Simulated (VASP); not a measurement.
# Si16B (a cell with a defect) in VASP: relaxation of the atoms with PBE+D3(BJ)

Aim: the relaxation of the atoms of Si16B (a cell with a defect) with PBE+D3(BJ).

Everything below comes from runs of VASP 6.6.1. Logs are shortened: lines on timing, memory, paths and dates and some standing lists are left out, and cuts for length are marked.

**1. The cell of the first run**

The cell holds a defect, 17 atoms: a = 7.679 Å, b = 7.679 Å, c = 7.679 Å, α = 60.00°, β = 60.00°, γ = 60.00°.

**2. Relaxation of the atoms, PBE+D3(BJ), collinear spin**

Input file INCAR:

```
PREC = Accurate
ENCUT = 520
EDIFF = 1E-6
ISMEAR = -1
SIGMA = 0.02
LREAL = Auto
LASPH = True
NELM = 150
ALGO = Normal
ISIF = 2
LWAVE = False
LCHARG = False
ISPIN = 2
MAGMOM = 0 0 0 0 0 0 0 0 0 0 0 0 0 0 0 0 1
LORBIT = 11
GGA = PE
IVDW = 12
IBRION = 2
NSW = 45
EDIFFG = -0.08
KPAR = 2
```

Input file KPOINTS:

```
Automatic mesh
0
Gamma
  2 2 2
```

Input file POSCAR:

```
Si16B
1.0
    0.0000000000      5.4300000000      5.4300000000
    5.4300000000      0.0000000000      5.4300000000
    5.4300000000      5.4300000000      0.0000000000
Si B
16 1
Direct
    0.0000000000      0.0000000000      0.0000000000
    0.1250000000      0.1250000000      0.1250000000
    0.0000000000      0.0000000000      0.5000000000
    0.1250000000      0.1250000000      0.6250000000
    0.0000000000      0.5000000000      0.0000000000
    0.1250000000      0.6250000000      0.1250000000
    0.0000000000      0.5000000000      0.5000000000
    0.1250000000      0.6250000000      0.6250000000
    0.5000000000      0.0000000000      0.0000000000
    0.6250000000      0.1250000000      0.1250000000
    0.5000000000      0.0000000000      0.5000000000
    0.6250000000      0.1250000000      0.6250000000
    0.5000000000      0.5000000000      0.0000000000
    0.6250000000      0.6250000000      0.1250000000
    0.5000000000      0.5000000000      0.5000000000
    0.6250000000      0.6250000000      0.6250000000
    0.2382467000      0.7517707000      0.7670561000
```

Potentials or basis: VASP PAW PBE potentials, release 64 (Si, B).

Command:

```sh
> cat potpaw_PBE.64/Si/POTCAR potpaw_PBE.64/B/POTCAR > POTCAR
> mpirun -np 4 vasp_std > vasp.out
```

OUTCAR:

```text
PREC = Accurate
   ENCUT = 520
   EDIFF = 1E-6
   ISMEAR = -1
   LREAL = Auto
   LASPH = True
   NELM = 150
   ISIF = 2
   ISPIN = 2
   LORBIT = 11
   GGA = PE
   IVDW = 12
   IBRION = 2
   NSW = 45
   EDIFFG = -0.08
 IVDW          = 12

 ion  position               nearest neighbor table
   1  0.000  0.000  0.000-   2 2.35   4 2.35   6 2.35  10 2.35  17 2.61
   2  0.125  0.125  0.125-   1 2.35   3 2.35   5 2.35   9 2.35
   3  0.000  0.000  0.500-   2 2.35   4 2.35   8 2.35  12 2.35
   4  0.125  0.125  0.625-  17 2.34   3 2.35   7 2.35  11 2.35   1 2.35
   5  0.000  0.500  0.000-   2 2.35   6 2.35   8 2.35  14 2.35
   6  0.125  0.625  0.125-  17 2.24   5 2.35   7 2.35  13 2.35   1 2.35
   7  0.000  0.500  0.500-   4 2.35   6 2.35   8 2.35  16 2.35
   8  0.125  0.625  0.625-   3 2.35   5 2.35   7 2.35  15 2.35  17 2.40
   9  0.500  0.000  0.000-   2 2.35  10 2.35  12 2.35  14 2.35
  10  0.625  0.125  0.125-   1 2.35   9 2.35  11 2.35  13 2.35
  11  0.500  0.000  0.500-   4 2.35  10 2.35  12 2.35  16 2.35
  12  0.625  0.125  0.625-   3 2.35   9 2.35  11 2.35  15 2.35
  13  0.500  0.500  0.000-   6 2.35  10 2.35  14 2.35  16 2.35
  14  0.625  0.625  0.125-   5 2.35   9 2.35  13 2.35  15 2.35
  15  0.500  0.500  0.500-   8 2.35  12 2.35  14 2.35  16 2.35
  16  0.625  0.625  0.625-   7 2.35  11 2.35  13 2.35  15 2.35  17 2.43
  17  0.238  0.752  0.767-   6 2.24   4 2.34   8 2.40  16 2.43   1 2.61

  LATTYP: Found a face centered cubic cell.
 ALAT       =    10.8600000000

  Lattice vectors:

 A1 = (   0.0000000000,   5.4300000000,   5.4300000000)
 A2 = (   5.4300000000,   0.0000000000,   5.4300000000)
 A3 = (   5.4300000000,   5.4300000000,   0.0000000000)

Analysis of symmetry for initial positions (statically):
=====================================================================
 Subroutine PRICEL returns:
 Original cell was already a primitive cell.

 Routine SETGRP: Setting up the symmetry group for a
 face centered cubic supercell.

 Subroutine GETGRP returns: Found  1 space group operations
 (whereof  1 operations were pure point group operations)
 out of a pool of 48 trial point group operations.

The static configuration has the point symmetry C_1 .

Analysis of symmetry for dynamics (positions and initial velocities):
=====================================================================
 Subroutine PRICEL returns:
 Original cell was already a primitive cell.

 Routine SETGRP: Setting up the symmetry group for a
 face centered cubic supercell.

 Subroutine GETGRP returns: Found  1 space group operations
 (whereof  1 operations were pure point group operations)
 out of a pool of 48 trial point group operations.

The dynamic configuration has the point symmetry C_1 .

Analysis of structural, dynamic, and magnetic symmetry:
=====================================================================
 Subroutine PRICEL returns:
 Original cell was already a primitive cell.

 Routine SETGRP: Setting up the symmetry group for a
 face centered cubic supercell.

 Subroutine GETGRP returns: Found  1 space group operations
 (whereof  1 operations were pure point group operations)
 out of a pool of 48 trial point group operations.

The overall configuration has the point symmetry C_1 .

 Subroutine INISYM returns: Found  1 space group operations
 (whereof  1 operations are pure point group operations),
 and found     1 'primitive' translations

----------------------------------------------------------------------------------------

                                     Primitive cell

  volume of cell :     320.2060

  direct lattice vectors                    reciprocal lattice vectors
     0.000000000  5.430000000  5.430000000    -0.092081031  0.092081031  0.092081031
     5.430000000  0.000000000  5.430000000     0.092081031 -0.092081031  0.092081031
     5.430000000  5.430000000  0.000000000     0.092081031  0.092081031 -0.092081031

  length of vectors
     7.679179644  7.679179644  7.679179644     0.159489025  0.159489025  0.159489025

  position of ions in fractional coordinates (direct lattice)
     0.000000000  0.000000000  0.000000000
     0.125000000  0.125000000  0.125000000
     0.000000000  0.000000000  0.500000000
     0.125000000  0.125000000  0.625000000
     0.000000000  0.500000000  0.000000000
     0.125000000  0.625000000  0.125000000
[... 9 lines left out ...]
     0.625000000  0.625000000  0.625000000
     0.238246700  0.751770700  0.767056100

  ion indices of the primitive-cell ions
   primitive index   ion index
                 1           1
                 2           2
                 3           3
                 4           4
                 5           5
                 6           6
[... 9 lines left out ...]
                16          16
                17          17

----------------------------------------------------------------------------------------

 KPOINTS: Automatic mesh

Automatic generation of k-mesh.
 Grid dimensions read from file:
 generate k-points for:    2    2    2

 Generating k-lattice:

  Cartesian coordinates                     Fractional coordinates (reciprocal lattice)
    -0.046040516  0.046040516  0.046040516     0.500000000  0.000000000  0.000000000
     0.046040516 -0.046040516  0.046040516     0.000000000  0.500000000  0.000000000
     0.046040516  0.046040516 -0.046040516     0.000000000  0.000000000  0.500000000

  Length of vectors
     0.079744512  0.079744512  0.079744512

  Shift w.r.t. Gamma in fractional coordinates (k-lattice)
     0.000000000  0.000000000  0.000000000

 Subroutine IBZKPT returns following result:
 ===========================================

 Found      8 irreducible k-points:

 Following reciprocal coordinates:
            Coordinates               Weight
  0.000000  0.000000  0.000000      1.000000
  0.500000  0.000000  0.000000      1.000000
  0.000000  0.500000  0.000000      1.000000
  0.000000  0.000000  0.500000      1.000000
  0.500000  0.500000  0.500000      1.000000
  0.500000  0.500000  0.000000      1.000000
  0.000000  0.500000  0.500000      1.000000
  0.500000  0.000000  0.500000      1.000000
   k-points           NKPTS =      8   k-points in BZ     NKDIM =      8   number of bands    NBANDS=     44
   number of dos      NEDOS =    301   number of ions     NIONS =     17
   total plane-waves  NPLWV = 216000
   dimension x,y,z NGX =    60 NGY =   60 NGZ =   60
   dimension x,y,z NGXF=   120 NGYF=  120 NGZF=  120
   ions per type =              16   1
   NGX,Y,Z   is equivalent  to a cutoff of  12.99, 12.99, 12.99 a.u.
   NGXF,Y,Z  is equivalent  to a cutoff of  25.98, 25.98, 25.98 a.u.
 SYSTEM =  unknown system
   PREC   = accura    normal or accurate (medium, high low for compatibility)
   ISTART =      0    job   : 0-new  1-cont  2-samecut
   ICHARG =      2    charge: 1-file 2-atom 10-const
   ISPIN  =      2    spin polarized calculation?
   LNONCOLLINEAR =      F non collinear calculations
   LSORBIT =      F    spin-orbit coupling
   LASPH  =      T    aspherical Exc in radial PAW
   ENCUT  =  520.0 eV  38.22 Ry    6.18 a.u.  14.28 14.28 14.28*2*pi/ulx,y,z
   NELM   =    150;   NELMIN=  2; NELMDL= -5     # of ELM steps
   EDIFF  = 0.1E-05   stopping-criterion for ELM
   LREAL  =      T    real-space projection
   EDIFFG = -.8E-01   stopping-criterion for IOM
   NSW    =     45    number of steps for IOM
   IBRION =      2    ionic relax: 0-MD 1-quasi-New 2-CG
   NFREE  =      1    steps in history (QN), initial steepest desc. (CG)
   ISIF   =      2    stress and relaxation
   ISYM   =      2    0-nonsym 1-usesym 2-fastsym
   POTIM  = 0.5000    time-step for ionic-motion
   TEBEG  =    0.0;   TEEND  =   0.0 temperature during run
   PSTRESS=    0.0 pullay stress
   NELECT =      67.0000    total number of electrons
   NUPDOWN=      -1.0000    fix difference up-down
   EMIN   =  10.00;   EMAX   =-10.00  energy-range for DOS
   EFERMI =   0.00;   METHOD = LEGACY
   ISMEAR =    -1;   SIGMA  =   0.02  broadening in eV -4-tet -1-fermi 0-gaus
   EFERMI_NEDOS =   21; number of points for ismear=-14 and -15
   IALGO  =     38    algorithm
   IMIX   =      4    mixing-type and parameters
     AMIX     =   0.40;   BMIX     =  1.00
     AMIX_MAG =   1.60;   BMIX_MAG =  1.00
  volume/ion in A,a.u.               =      18.84       127.11
  Fermi-wavevector in a.u.,A,eV,Ry     =   0.971904  1.836632 12.852022  0.944597
  Thomas-Fermi vector in A             =   2.102159
   LORBIT       =     11    0 simple, 1 ext, 2 COOP (PROOUT), +10 PAW based schemes
   GGA     = PE    functional components
   LHFCALC =     F    Hartree Fock is set to
   AEXX    =    0.0000 exact exchange contribution
   IVDW    =    12    specifies the selected vdW correction
   LEPSILON=     F    determine dielectric tensor
   LRPA    =     F    only Hartree local field effects (RPA)
 conjugate gradient relaxation of ions
 spin polarized calculation
  energy-cutoff  :      520.00
  volume of cell :      320.21
 maximum number of plane-waves:      8646
 NGX is ok and might be reduce to    60

--------------------------------------- Ionic step        1  -------------------------------------------

 number of electron      67.0000004 magnetization       0.0130168

 Free energy of the ion-electron system (eV)
  ---------------------------------------------------
  ext. energy  EPLUGINS =         0.00000000
  ---------------------------------------------------
  free energy    TOTEN  =       -88.53641807 eV

  energy without entropy =      -88.52724019  energy(sigma->0) =      -88.53182913

------------------------ aborting loop because EDIFF is reached ----------------------------------------

 Edisp (eV)   -5.34059

 E8    (eV) :    -2.1988
[... 219 lines left out ...]
 number of electron      67.0000000 magnetization       0.0000001

 number of electron      67.0000000 magnetization      -0.0000003

 Free energy of the ion-electron system (eV)
  ---------------------------------------------------
  ext. energy  EPLUGINS =         0.00000000
  ---------------------------------------------------
  free energy    TOTEN  =       -88.61624892 eV

  energy without entropy =      -88.61536451  energy(sigma->0) =      -88.61580672

 E-fermi :   6.3606     XC(G=0):  -9.5684

 val. band max:        6.2752633826   @ k =   0.5000   0.0000   0.0000
 cond. band min:       6.4430589049   @ k =   0.0000   0.0000   0.0000
 fundamental gap:      0.1677955223
 Fermi energy:         6.3605502709

 spin component 1

 k-point     1 :       0.0000    0.0000    0.0000
  band No.  band energies     occupation
      1      -6.2800      1.00000
      2      -3.9194      1.00000
      3      -3.8319      1.00000
      4      -3.8034      1.00000
      5      -3.7619      1.00000
      6      -2.4503      1.00000
[... 365 lines left out ...]
     43       9.6511      0.00000
     44      10.0301      0.00000
 Fermi energy:         6.3605502709

 spin component 2

 k-point     1 :       0.0000    0.0000    0.0000
  band No.  band energies     occupation
      1      -6.2800      1.00000
      2      -3.9194      1.00000
      3      -3.8319      1.00000
      4      -3.8034      1.00000
      5      -3.7619      1.00000
      6      -2.4503      1.00000
[... 413 lines left out ...]
  FREE ENERGIE OF THE ION-ELECTRON SYSTEM (eV)
  ---------------------------------------------------
  free  energy   TOTEN  =       -93.9563092543 eV

  energy  without entropy=      -93.9554248484  energy(sigma->0) =      -93.95586705

 reached required accuracy - stopping structural energy minimisation

 total charge

# of ion       s       p       d       tot
------------------------------------------
    1        0.758   0.925   0.000   1.683
    2        0.743   0.954   0.000   1.697
    3        0.756   0.936   0.000   1.692
    4        0.738   0.946   0.000   1.684
    5        0.758   0.929   0.000   1.687
    6        0.738   0.947   0.000   1.685
[... 9 lines left out ...]
   16        0.739   0.943   0.000   1.682
   17        0.824   0.767   0.000   1.591
--------------------------------------------------
tot         12.807  15.815   0.000  28.622

 magnetization (x)

# of ion       s       p       d       tot
------------------------------------------
    1        0.000   0.000   0.000   0.000
    2        0.000  -0.000   0.000  -0.000
    3        0.000  -0.000   0.000  -0.000
    4       -0.000  -0.000   0.000  -0.000
    5        0.000   0.000   0.000   0.000
    6        0.000  -0.000   0.000  -0.000
[... 9 lines left out ...]
   16        0.000   0.000   0.000   0.000
   17       -0.000   0.000   0.000  -0.000
--------------------------------------------------
tot          0.000   0.000   0.000   0.000
```

Wall time 5.5 min (4 MPI ranks of Intel Xeon Platinum 8488C (Sapphire Rapids), shared host); peak memory 0.47 GiB.

What came out:

| Item | Value |
| --- | --- |
| Free energy | -93.9563 eV |
| Energy gained by relaxing | 4.7 meV/atom |
| Ionic steps | 5 |
| Pressure after relaxing | 0.5 GPa |
| Largest force after relaxing | 0.071 eV/Å |
| Net moment | 0.00 μB per cell |
| Valence electrons inside the program's atomic spheres | Si 1.68, 1.70, 1.69, 1.67 (each value once); B 1.59 |
| Dispersion energy per atom | -0.314 eV |

Forces in eV/Å, atoms in the order of the input:
```
Si   0.018  0.010 -0.015
Si  -0.039  0.008  0.026
Si  -0.008 -0.038  0.010
Si   0.012  0.004  0.006
Si   0.014  0.011 -0.016
Si   0.017  0.029 -0.020
Si   0.064  0.010 -0.030
Si   0.000  0.015 -0.007
Si   0.003  0.001  0.000
Si  -0.033 -0.016 -0.002
Si  -0.012 -0.010  0.025
Si   0.011  0.011 -0.012
Si   0.009  0.007 -0.011
Si  -0.004 -0.013  0.016
Si  -0.010 -0.007  0.011
Si   0.008  0.008 -0.013
B   -0.051 -0.031  0.032
```

Step by step:
| step | energy change (eV) | largest force (eV/Å) | pressure (GPa) |
| --- | --- | --- | --- |
| 1 | 0.0000 | 0.6191 | 0.14 |
| 2 | -0.0565 | 0.2785 | 0.30 |
| 3 | -0.0730 | 0.1546 | 0.54 |
| 4 | -0.0731 | 0.1541 | 0.52 |
| 5 | -0.0793 | 0.0714 | 0.48 |

Final structure:
```yaml
crystal:
  lattice:
    - [0.00000, 5.43000, 5.43000]
    - [5.43000, 0.00000, 5.43000]
    - [5.43000, 5.43000, 0.00000]
  atoms:
    - { symbol: Si, position: [0.99781, 0.00267, 0.00164] }
    - { symbol: Si, position: [0.12379, 0.12530, 0.12596] }
    - { symbol: Si, position: [0.99756, 0.00177, 0.49809] }
    - { symbol: Si, position: [0.12858, 0.11634, 0.62665] }
    - { symbol: Si, position: [0.99761, 0.49785, 0.00135] }
    - { symbol: Si, position: [0.12764, 0.62643, 0.11864] }
    - { symbol: Si, position: [0.99890, 0.49981, 0.50230] }
    - { symbol: Si, position: [0.12864, 0.62824, 0.62729] }
    - { symbol: Si, position: [0.50047, 0.99994, 0.99929] }
    - { symbol: Si, position: [0.62482, 0.12535, 0.12604] }
    - { symbol: Si, position: [0.50283, 0.00151, 0.49806] }
    - { symbol: Si, position: [0.62537, 0.12604, 0.62302] }
    - { symbol: Si, position: [0.50350, 0.49776, 0.00114] }
    - { symbol: Si, position: [0.62496, 0.62364, 0.12627] }
    - { symbol: Si, position: [0.50231, 0.49780, 0.49807] }
    - { symbol: Si, position: [0.61597, 0.62819, 0.62740] }
    - { symbol: B, position: [0.23749, 0.75316, 0.76586] }
```

Caveat: the k points lie up to 0.50 Å⁻¹ apart; the relaxation stopped at a loose force limit of 0.08 eV/Å, so its end isn't a converged minimum.
